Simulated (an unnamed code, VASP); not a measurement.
# One calculation of SrTiO3, two programs

```xyz
5
Lattice="3.9364 0.0000 0.0000 0.0000 3.9364 0.0000 0.0000 0.0000 3.9364" Properties=species:S:1:pos:R:3 pbc="T T T"
Sr   -0.1807    0.0000    0.0000
Ti    2.2367    1.9682    1.9682
O     0.0224    1.9682    1.9682
O     2.0502    0.0000    1.9682
O     2.0502    1.9682    0.0000
```

Change from the starting cell: mode 1 frozen in at -0.058 Å and mode 7 at -0.230 Å (largest displacements).

Alike in both runs: task single point; functional PBE; k mesh 8 × 8 × 8; occupations gaussian, width 0.05 eV; no spin polarisation.

```csv
,VASP,unnamed code
version,VASP 6.6.1,unnamed code
potentials or method,"VASP PAW PBE potentials, release 64 (Sr_sv, Ti_sv, O)","scalar-relativistic, plane waves, PAW"
plane-wave cutoff (eV),520,520
valence electrons in the cell,40,40
```

The unnamed code gave:

| Property | Result |
| --- | --- |
| gap on the k mesh at the Fermi level (eV) | 1.95 |
| least direct gap on the mesh (eV) | 2.51 |
| pressure (GPa) | 6.7 |
| traceless stress, the component that is largest in VASP (GPa) | 5.58 |
| rms of the force components (eV/Å) | 0.957 |

Q: Which values does VASP return?

A: gap on the k mesh at the Fermi level (eV): 1.91; least direct gap on the mesh (eV): 2.48; pressure (GPa): 7.4; traceless stress, the component that is largest in VASP (GPa): 5.77; rms of the force components (eV/Å): 1.010.

Atom by atom the forces differ by 0.055 eV/Å (rms over components). With one functional, cell and mesh, what is left measures potentials, basis and numerics.

Cost of the runs:

- unnamed code: 15 s of wall time on 2 threads of an Arm Neoverse N1, started by `dft run input.yaml --threads 2 --pin off --max-ram 4096MiB --backend cpu --events-out ev --progress --plain --runs-dir out`.

Each time is that of a single run on a host shared with other jobs, which can slow it. A time includes anything else that the run computed. The unnamed code was a development build. These times show the scale of the cost.
